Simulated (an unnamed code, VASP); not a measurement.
# Ta2AlC2N in VASP and in the unnamed code

```
CELL_PARAMETERS angstrom
-1.94234 1.94234 5.17904
1.94234 -1.94234 5.17904
1.94234 1.94234 -5.17904
ATOMIC_POSITIONS crystal
Ta 0.64575 0.64575 0.00000
Ta 0.35425 0.35425 0.00000
Al 0.00000 0.00000 0.00000
C 0.25000 0.75000 0.50000
C 0.75000 0.25000 0.50000
N 0.50000 0.50000 0.00000
```

Change from the starting cell: species swapped into the SmB2Rh2C type (I4/mmm, No. 139).

Alike in both runs: task relaxation of cell and atoms; functional PBE; k mesh 6 × 6 × 6; occupations gaussian, width 0.1 eV; no spin polarisation.

```csv
,VASP,unnamed code
version,VASP 6.6.1,unnamed code
potentials or method,"VASP PAW PBE potentials, release 64 (Ta_pv, Al, C, N), cutoff 600 eV","scalar-relativistic, plane waves, PAW"
valence electrons in the cell,38,42
```

|  | VASP | unnamed code | unnamed code less VASP |
| --- | --- | --- | --- |
| gap on the k mesh at the Fermi level, each at its own relaxed structure (eV) | none | none | - |
| relaxed volume (Å³/atom) | 17.28 | 14.30 | -2.977 |
| relaxed cell length with the largest relative difference (Å) | 7.388 | 5.826 | -1.5620 |

A gap of «none» marks a metal or a gap that the smearing closes. One of these differences is far larger than is usual between the two programs; its cause wasn't traced. VASP's potentials hold 38 valence electrons a cell and the unnamed code's 42, so a difference there can come from the potentials and not from the codes.

The k mesh is coarse, so the values compare programs but aren't converged. Neither program's run includes spin-orbit coupling. Noted on VASP's run: the volume moved by over 15 %.

Cost of the runs:

|  | VASP | unnamed code |
| --- | --- | --- |
| wall time | not given | 70 s |
| run on | 1 core | 1 thread |
| processor | AMD EPYC 9R45 (Zen 5) | Intel Xeon at 2.5 GHz (Skylake/Cascade Lake) |
| launch command | `mpirun -np 1 vasp_std > vasp.out` | `dft run input.yaml --threads 1 --pin off --max-ram 2560MiB --backend cpu --events-out ev --progress --plain --runs-dir out` |

Each run was timed once on a host shared with other jobs, which can slow it. The unnamed code's time covers its whole relaxation, of 7 steps. The unnamed code was a development build. These times show the scale of the cost.
